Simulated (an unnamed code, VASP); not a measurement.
One calculation of PbF2, two programs

INCAR

```
SYSTEM = PbF2
  ALGO = Normal
  EDIFF = 1E-6
  ENCUT = 520
  GGA = PE
  ISIF = 2
  ISMEAR = 0
  IVDW = 12
  LASPH = .True.
  LCHARG = .False.
  LREAL = .False.
  LWAVE = .False.
  NBANDS = 21
  NELM = 60
  PREC = Accurate
  SIGMA = 0.05
```

File KPOINTS:

```
k-points
0
Gamma
  8 8 8
  0 0 0
```

File POSCAR:

```
PbF2
1.0
    0.0000000000      2.9698500000      2.9698500000
    2.9698500000      0.0000000000      2.9698500000
    2.9698500000      2.9698500000      0.0000000000
Pb F
1 2
Direct
    0.0168358671     -0.0168358671     -0.0168358671
    0.2500000000      0.2500000000      0.2500000000
    0.7500000000      0.7500000000      0.7500000000
```

Input for the unnamed code:

```yaml
crystal:
  lattice:
    - [0.0, 2.96985, 2.96985]
    - [2.96985, 0.0, 2.96985]
    - [2.96985, 2.96985, 0.0]
  atoms:
    - { symbol: Pb, position: [0.0168358671, -0.0168358671, -0.0168358671] }
    - { symbol: F, position: [0.25, 0.25, 0.25] }
    - { symbol: F, position: [0.75, 0.75, 0.75] }
basis:
  ecutwfc: 420
kpoints:
  mp_grid: { grid: [8, 8, 8] }
hamiltonian:
  xc: pbe
  dispersion: d3bj
scf:
  occupations: { method: gaussian, width: 0.05 }
output:
  forces: true
  stress: true
  eigenvalues: true
```

Alike in both runs: task single point; functional PBE; dispersion D3(BJ); k mesh 8 × 8 × 8; occupations gaussian, width 0.05 eV; no spin polarisation.

|  | VASP | unnamed code |
| --- | --- | --- |
| version | VASP 6.6.1 | unnamed code |
| potentials or method | VASP PAW PBE potentials, release 64 (Pb_d, F) | scalar-relativistic, plane waves, PAW |
| plane-wave cutoff (eV) | 520 | 420 |
| valence electrons in the cell | 28 | 28 |

```tsv
	VASP	unnamed code	unnamed code less VASP
gap on the k mesh at the Fermi level (eV)	4.41	4.41	+0.003
least direct gap on the mesh (eV)	4.57	4.58	+0.003
pressure (GPa)	0.9	1.1	+0.20
rms of the force components (eV/Å)	0.066	0.064	-0.0018
```

Atom by atom the forces differ by 0.002 eV/Å (rms over components).

Neither program's run includes spin-orbit coupling.

How long it took:

|  | unnamed code | VASP |
| --- | --- | --- |
| wall time | 5.3 s | not given |
| run on | 1 thread | 1 core |
| processor | not recorded | Intel Xeon Platinum 8375C (Ice Lake) |
| launch command | `dft run input.yaml --threads 1 --pin off --max-ram 1228MiB --backend cpu --events-out ev --progress --plain --runs-dir out` | `mpirun -np 1 vasp_std > vasp.out` |

Each run was timed once on a host shared with other jobs, which can slow it. A time includes anything else that the run computed. The unnamed code was a development build. These times show the scale of the cost.
